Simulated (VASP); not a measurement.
# TePdS in VASP: notebook

TePdS is run at these levels: PBE+D3(BJ); tasks: single point.

Everything below comes from runs of VASP 6.6.1. Logs are shortened: lines on timing, memory, paths and dates and some standing lists are left out, and cuts for length are marked.

## Step 1: The cell of the first run

The cell holds a slab with vacuum, 3 atoms: a = 3.748 Å, b = 3.748 Å, c = 32.000 Å, α = 90.00°, β = 90.00°, γ = 120.00°.

## Step 2: Single point, PBE+D3(BJ)

Input file INCAR:

```
PREC     = Accurate       # precision mode
ENCUT    = 400            # plane-wave cutoff, eV
EDIFF    = 1E-6           # SCF threshold, eV
ISMEAR   = 0              # smearing method
SIGMA    = 0.02           # smearing width, eV
LREAL    = False          # projectors in reciprocal space
LASPH    = True           # aspherical terms in the spheres
NELM     = 120            # most SCF steps
ALGO     = Normal         # electronic algorithm
ISIF     = 2              # what is computed and relaxed
LWAVE    = False          # write WAVECAR
LCHARG   = False          # write CHGCAR
LDIPOL   = True         
IDIPOL   = 3            
DIPOL    = 0.5 0.5 0.500
GGA      = PE             # functional
IVDW     = 12             # dispersion correction
NBANDS   = 18             # bands
GGA_COMPAT= False        
NELMDL   = -8
```

Input file KPOINTS:

```
Automatic mesh
0
Gamma
  12 12 1
```

Input file POSCAR:

```
TePdS
1.0
    3.7481883947      0.0000000000      0.0000000000
   -1.8740941973      3.2460263679      0.0000000000
    0.0000000000      0.0000000000     32.0000000000
Pd S Te
1 1 1
Direct
    0.0000000000      0.0000000000      0.5029887825
    0.3333333333      0.6666666667      0.5400990070
    0.6666666667      0.3333333333      0.4569122105
```

Potentials or basis: VASP PAW PBE potentials, release 64 (Pd, S, Te).

Launch:

```sh
> cat potpaw_PBE.64/Pd/POTCAR potpaw_PBE.64/S/POTCAR potpaw_PBE.64/Te/POTCAR > POTCAR
> mpirun -np 1 vasp_std > vasp.out
```

OUTCAR:

```text
PREC = Accurate
   ENCUT = 400
   EDIFF = 1E-6
   ISMEAR = 0
   LREAL = False
   LASPH = True
   NELM = 120
   ISIF = 2
   GGA = PE
   IVDW = 12
   NELMDL = -8
 IVDW          = 12

 ion  position               nearest neighbor table
   1  0.000  0.000  0.503-   2 2.47   2 2.47   2 2.47   3 2.62   3 2.62   3 2.62
   2  0.333  0.667  0.540-   1 2.47   1 2.47   1 2.47
   3  0.667  0.333  0.457-   1 2.62   1 2.62   1 2.62

  LATTYP: Found a hexagonal cell.
 ALAT       =     3.7481883947
 C/A-ratio  =     8.5374577343

  Lattice vectors:

 A1 = (   3.7481883947,   0.0000000000,   0.0000000000)
 A2 = (  -1.8740941973,   3.2460263679,   0.0000000000)
 A3 = (   0.0000000000,   0.0000000000,  32.0000000000)

Analysis of symmetry for initial positions (statically):
=====================================================================
 Subroutine PRICEL returns:
 Original cell was already a primitive cell.

 Routine SETGRP: Setting up the symmetry group for a
 hexagonal supercell.

 Subroutine GETGRP returns: Found  6 space group operations
 (whereof  6 operations were pure point group operations)
 out of a pool of 24 trial point group operations.

The static configuration has the point symmetry C_3v.

Analysis of symmetry for dynamics (positions and initial velocities):
=====================================================================
 Subroutine PRICEL returns:
 Original cell was already a primitive cell.

 Routine SETGRP: Setting up the symmetry group for a
 hexagonal supercell.

 Subroutine GETGRP returns: Found  6 space group operations
 (whereof  6 operations were pure point group operations)
 out of a pool of 24 trial point group operations.

The dynamic configuration has the point symmetry C_3v.

 Subroutine INISYM returns: Found  6 space group operations
 (whereof  6 operations are pure point group operations),
 and found     1 'primitive' translations

----------------------------------------------------------------------------------------

                                     Primitive cell

  volume of cell :     389.3350

  direct lattice vectors                    reciprocal lattice vectors
     3.748188395  0.000000000  0.000000000     0.266795554  0.154034485  0.000000000
    -1.874094197  3.246026368  0.000000000     0.000000000  0.308068970  0.000000000
     0.000000000  0.000000000 32.000000000     0.000000000  0.000000000  0.031250000

  length of vectors
     3.748188395  3.748188395 32.000000000     0.308068970  0.308068970  0.031250000

  position of ions in fractional coordinates (direct lattice)
[... 81 lines left out ...]
   ISIF   =      2    stress and relaxation
   ISYM   =      2    0-nonsym 1-usesym 2-fastsym
   POTIM  = 0.5000    time-step for ionic-motion
   TEBEG  =    0.0;   TEEND  =   0.0 temperature during run
   PSTRESS=    0.0 pullay stress
   NELECT =      22.0000    total number of electrons
   NUPDOWN=      -1.0000    fix difference up-down
   EMIN   =  10.00;   EMAX   =-10.00  energy-range for DOS
   EFERMI =   0.00;   METHOD = LEGACY
   ISMEAR =     0;   SIGMA  =   0.02  broadening in eV -4-tet -1-fermi 0-gaus
   EFERMI_NEDOS =   21; number of points for ismear=-14 and -15
   IALGO  =     38    algorithm
   IMIX   =      4    mixing-type and parameters
     AMIX     =   0.40;   BMIX     =  1.00
     AMIX_MAG =   1.60;   BMIX_MAG =  1.00
  volume/ion in A,a.u.               =     129.78       875.79
  Fermi-wavevector in a.u.,A,eV,Ry     =   0.628214  1.187153  5.369585  0.394653
  Thomas-Fermi vector in A             =   1.690082
   LORBIT       =      0    0 simple, 1 ext, 2 COOP (PROOUT), +10 PAW based schemes
   GGA     = PE    functional components
   LHFCALC =     F    Hartree Fock is set to
   AEXX    =    0.0000 exact exchange contribution
   IVDW    =    12    specifies the selected vdW correction
   LEPSILON=     F    determine dielectric tensor
   LRPA    =     F    only Hartree local field effects (RPA)
 non-spin polarized calculation
 Gauss-broadening in eV      SIGMA  =   0.02
  energy-cutoff  :      400.00
  volume of cell :      389.33
 maximum number of plane-waves:      7122
   NGX = 13   NGY = 13   NGZ =105

 number of electron      21.9999996 magnetization

 dipolmoment           0.000000      0.000000      0.099762 electrons x Angstroem

 Free energy of the ion-electron system (eV)
  ---------------------------------------------------
  ext. energy  EPLUGINS =         0.00000000
  ---------------------------------------------------
  free energy    TOTEN  =       -12.91108935 eV

  energy without entropy =      -12.91108935  energy(sigma->0) =      -12.91108935

 E-fermi :  -3.1876     XC(G=0):  -2.1527

 val. band max:       -3.2927387246   @ k =   0.0000   0.0000   0.0000
 cond. band min:      -2.9770142712   @ k =   0.3333   0.3333   0.0000
 fundamental gap:      0.3157244534
 Fermi energy:        -3.1875948685

 k-point     1 :       0.0000    0.0000    0.0000
  band No.  band energies     occupation
      1     -16.4985      2.00000
      2     -14.7968      2.00000
      3      -8.3385      2.00000
      4      -8.3385      2.00000
      5      -8.3066      2.00000
      6      -6.6108      2.00000
[... 376 lines left out ...]
      5      -7.9772      2.00000
      6      -7.0668      2.00000
[... 10 lines left out ...]
     17       5.2207      0.00000
     18       5.4380      0.00000

------------------------ aborting loop because EDIFF is reached ----------------------------------------

 vacuum level on the upper side and lower side of the slab       (xc-potential included)         0.640        -0.799

 Edisp (eV)   -0.89015

 E8    (eV) :    -0.4067

  FORCE on cell =-STRESS in cart. coord.  units (eV):
  Direction    XX          YY          ZZ          XY          YZ          ZX
  --------------------------------------------------------------------------------------
  -------------------------------------------------------------------------------------
  Total      -0.14611    -0.14611    -0.07807    -0.00000     0.00000     0.00000
  in kB      -0.60127    -0.60127    -0.32129    -0.00000     0.00000     0.00000
  external pressure =       -0.51 kB  Pullay stress =        0.00 kB

 VOLUME and BASIS-vectors are now :
 -----------------------------------------------------------------------------
  energy-cutoff  :      400.00
  volume of cell :      389.33
      direct lattice vectors                 reciprocal lattice vectors
     3.748188395  0.000000000  0.000000000     0.266795554  0.154034485  0.000000000
    -1.874094197  3.246026368  0.000000000     0.000000000  0.308068970  0.000000000
     0.000000000  0.000000000 32.000000000     0.000000000  0.000000000  0.031250000

 POSITION                                       TOTAL-FORCE (eV/Angst)
 -----------------------------------------------------------------------------------
      0.00000      0.00000     16.09564        -0.000000     -0.000000      0.015009
     -0.00000      2.16402     17.28317         0.000000     -0.000000     -0.016048
      1.87409      1.08201     14.62119         0.000000      0.000000      0.001039
 -----------------------------------------------------------------------------------
    total drift:                               -0.000000     -0.000000     -0.000056

  FREE ENERGIE OF THE ION-ELECTRON SYSTEM (eV)
  ---------------------------------------------------
  free  energy   TOTEN  =       -13.8012433330 eV

  energy  without entropy=      -13.8012433330  energy(sigma->0) =      -13.80124333

 vacuum level on the upper side and lower side of the slab         2.756         1.275
```

OSZICAR:

```text
N       E                     dE             d eps       ncg     rms          rms(c)
DAV:   1     0.156108969796E+03    0.15611E+03   -0.57748E+03   692   0.680E+02
DAV:   2     0.247712297341E+01   -0.15363E+03   -0.14559E+03  1084   0.144E+02
DAV:   3    -0.135391403187E+02   -0.16016E+02   -0.15896E+02   812   0.587E+01
[... 18 lines left out ...]
DAV:  22    -0.129110653017E+02   -0.11238E-04   -0.26251E-07   700   0.252E-03    0.157E-03
DAV:  23    -0.129110787050E+02   -0.13403E-04   -0.34688E-07   640   0.205E-03    0.107E-03
DAV:  24    -0.129110857310E+02   -0.70260E-05   -0.15145E-07   670   0.117E-03    0.438E-04
DAV:  25    -0.129110887475E+02   -0.30165E-05   -0.84544E-08   654   0.802E-04    0.427E-04
DAV:  26    -0.129110893474E+02   -0.59983E-06   -0.20818E-08   666   0.441E-04
   1 F= -.13801243E+02 E0= -.13801243E+02  d E =-.155610E-15
```

stdout:

```text
POSCAR found type information on POSCAR PdS Te
 POSCAR found :  3 types and       3 ions
 scaLAPACK will be used
 LDA part: xc-table for (Slater+PW92), standard interpolation
 POSCAR, INCAR and KPOINTS ok, starting setup
 FFT: planning ... GRIDC
 FFT: planning ... GRID_SOFT
 FFT: planning ... GRID
 WAVECAR not read
 entering main loop
```

Run time: 2 min. Hardware: 1 thread of Intel Xeon 8481C, shared host; peak memory 0.38 GiB.

Results:

```yaml
Free_energy: -13.8012 eV
Largest_force: 0.016 eV/Å
Band_gap_on_the_k_mesh: 0.32 eV (least direct gap 0.99 eV)
Dispersion_energy_per_atom: -0.297 eV
```

Forces on the atoms (eV/Å):
```
Pd   0.000  0.000  0.015
S    0.000  0.000 -0.016
Te   0.000  0.000  0.001
```

Caveat: spin-orbit coupling is left out, which moves the levels of the heavy elements.

## Step 3: Single point, PBE+D3(BJ)

This run uses another cell than the first one.

Input file INCAR:

```
PREC = Accurate
ENCUT = 400
EDIFF = 1E-6
ISMEAR = 0
SIGMA = 0.02
LREAL = False
LASPH = True
NELM = 120
ALGO = Normal
ISIF = 2
LWAVE = False
LCHARG = False
LDIPOL = True
IDIPOL = 3
DIPOL = 0.5 0.5 0.500
GGA = PE
IVDW = 12
NBANDS = 18
GGA_COMPAT = False
NELMDL = -8
```

KPOINTS is that of step 2.

Input file POSCAR:

```
TePdS
1.0
    3.7442159392      0.0000000000      0.0000000000
   -1.8721079696      3.2425861206      0.0000000000
    0.0000000000      0.0000000000     32.0000000000
Pd S Te
1 1 1
Direct
    0.0000000000      0.0000000000      0.5030229005
    0.3333333333      0.6666666667      0.5402031447
    0.6666666667      0.3333333333      0.4567739547
```

Potentials or basis: VASP PAW PBE potentials, release 64 (Pd, S, Te).

Launch:

```sh
> cat potpaw_PBE.64/Pd/POTCAR potpaw_PBE.64/S/POTCAR potpaw_PBE.64/Te/POTCAR > POTCAR
> mpirun -np 1 vasp_std > vasp.out
```

It took 3.7 min on 1 thread of Intel Xeon (Emerald Rapids), shared host; peak memory 0.38 GiB.

The run converged. Its results:

```
Free energy                : -13.8013 eV
Largest force              : 0.022 eV/Å
Band gap on the k mesh     : 0.30 eV (least direct gap 0.99 eV)
Dispersion energy per atom : -0.297 eV
```

Forces on the atoms (eV/Å):
```
Pd   0.000  0.000  0.000
S    0.000  0.000 -0.021
Te   0.000  0.000  0.022
```

Levels at points of the mesh, in eV from the valence-band top:
```csv
k point,band 9,band 10,band 11,band 12,band 13,band 14
"(0.00, 0.00, 0.00)",-0.62,0.00,0.00,2.23,2.23,3.92
"(0.50, 0.00, 0.00)",-2.40,-1.84,-1.48,1.39,1.80,4.41
```

Caveat: spin-orbit coupling is left out, which moves the levels of the heavy elements.
